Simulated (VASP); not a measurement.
Write the native input for VASP 6.6.1 that does the following.

* Task: single point
* Functional: PBEsol
* Potentials or basis: VASP PAW PBE potentials, release 64 (Cu)
* Cutoff: 520 eV
* k mesh: 11 × 11 × 11
* Occupations: fermi-dirac, width 0.05 eV
* Spin: no spin polarisation
* Dipole correction: no
* Further INCAR settings: ALGO = Normal; EDIFF = 1e-07; NBANDS = 18

The structure of Cu lies in POSCAR:

```
Cu
1.0
    1.2017058231     -3.9110221745      0.0000000000
    1.2017058231      3.9110221745      0.0000000000
    0.0000000000      0.0000000000      2.4498665273
Cu
2
Direct
    0.8664429480      0.1335570520      0.7500000000
    0.1335570520      0.8664429480      0.2500000000
```

These files were run (other wordings do the same):

INCAR

```
SYSTEM = Cu
PREC     = Accurate       ! precision mode
ENCUT    = 520            ! plane-wave cutoff, eV
EDIFF    = 1E-7           ! SCF threshold, eV
ISMEAR   = -1             ! smearing method
SIGMA    = 0.05           ! smearing width, eV
LREAL    = .FALSE.        ! projectors in reciprocal space
LASPH    = .TRUE.         ! aspherical terms in the spheres
NELM     = 80             ! most SCF steps
ALGO     = Normal         ! electronic algorithm
ISIF     = 2              ! what is computed and relaxed
LWAVE    = .FALSE.        ! write WAVECAR
LCHARG   = .FALSE.        ! write CHGCAR
GGA      = PS             ! functional
NBANDS   = 18             ! bands
```

KPOINTS

```
regular mesh
0
G
  11 11 11
  0 0 0
```

Potentials or basis: VASP PAW PBE potentials, release 64 (Cu).

Run with:

```sh
$ cat potpaw_PBE.64/Cu/POTCAR > POTCAR
$ mpirun -np 1 vasp_std > vasp.out
```

Results of the run:

```json
{"Pressure": "5.6 GPa", "Largest force": "0.005 eV/Å", "Band gap on the k mesh": "zero (bands 11 and 12 overlap by 5.51 eV)"}
```

Caveat: the cell stands under pressure; the PAW data sets were made with another functional, which shifts forces and pressure a little.

Wall time 2.6 min on 1 thread of Intel Xeon 8259CL, with other jobs on the host, peak memory 0.2 GiB.
